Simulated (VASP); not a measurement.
SiB: single point with PBE

Crystal: SiB.

```
Si B
1.0
     2.58482    0.00000    0.00000
     0.00000    2.58482    0.00000
     0.00000    0.00000    2.96251
Si B
1 1
Direct
  0.50000 0.50000 0.50000
  0.00000 0.00000 0.00000
```

The cell was generated, and may not be a known phase.

```json
{"Program": "VASP 6.6.1", "Task": "single point", "Functional": "PBE", "Potentials or basis": "VASP PAW PBE potentials, release 64 (Si, B)", "Cutoff": "500 eV", "k mesh": "7 × 7 × 6", "Occupations": "gaussian, width 0.2 eV", "Spin": "no spin polarisation"}
```

```
Pressure               : -0.3 GPa
Band gap on the k mesh : zero (an odd number of electrons rules out a gap without spin polarisation)
```

Stress tensor (GPa, compression positive):
```
-0.43  0.00  0.00
 0.00 -0.43  0.00
 0.00  0.00  0.09
```

Levels at points of the mesh, in eV from the Fermi level:
| k point | band 1 | band 2 | band 3 | band 4 | band 5 | band 6 | band 7 | band 8 |
| --- | --- | --- | --- | --- | --- | --- | --- | --- |
| (0.00, 0.00, 0.00) | -15.95 | -2.59 | 1.45 | 1.61 | 1.61 | 5.45 | 7.37 | 13.12 |
| (0.00, 0.00, 0.50) | -12.47 | -11.68 | 3.70 | 3.70 | 7.49 | 7.49 | 7.75 | 8.64 |

It took 9.7 s on 1 thread of Intel Xeon 8259CL, on a shared host, peak memory 0.12 GiB.

Caveat: an odd number of electrons without spin polarisation forces a metal; a magnetic or distorted state may lie lower.
